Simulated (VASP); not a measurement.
Sr:

```
Sr
1.0
     0.00000    3.04235    3.04235
     3.04235    0.00000    3.04235
     3.04235    3.04235    0.00000
Sr
1
Direct
  0.00000 0.00000 0.00000
```

| Item | Value |
| --- | --- |
| Program | VASP 6.6.1 |
| Task | relaxation of cell and atoms |
| Functional | PBEsol |
| Potentials or basis | VASP PAW PBE potentials, release 64 (Sr_sv) |
| Cutoff | 500 eV |
| k mesh | 6 × 6 × 6 |
| Occupations | fermi-dirac, width 0.05 eV |
| Spin | no spin polarisation |

At the start: pressure -0.9 GPa; volume 56.32 Å³/atom.

Q: Where does the relaxation end?

A: Over 4 steps the energy falls by 11.6 meV/atom and the volume is 52.21 Å³/atom (-7.3 %); space group Fm-3m (No. 225, to 0.1 Å) before and after.

Step by step:
| step | energy change (eV) | largest force (eV/Å) | pressure (GPa) | volume (Å³) |
| --- | --- | --- | --- | --- |
| 1 | 0.0000 | 0.0000 | -0.85 | 56.32 |
| 2 | -0.0094 | 0.0000 | -0.39 | 53.92 |
| 3 | -0.0115 | 0.0000 | -0.03 | 52.35 |
| 4 | -0.0116 | 0.0000 | 0.00 | 52.21 |

Final structure:
```
Sr
1.0
     0.00000    2.96648    2.96648
     2.96648    0.00000    2.96648
     2.96648    2.96648    0.00000
Sr
1
Direct
  0.00000 0.00000 0.00000
```

Caveat: the PAW data sets were made with another functional, which shifts forces and pressure a little.

Time and hardware: the PBEsol cell relaxation behind this took 41 s of wall time on one MPI rank of Intel Xeon 8259CL. Launch command: `mpirun -np 1 vasp_std > vasp.out`. The host was shared, so the time is rough.
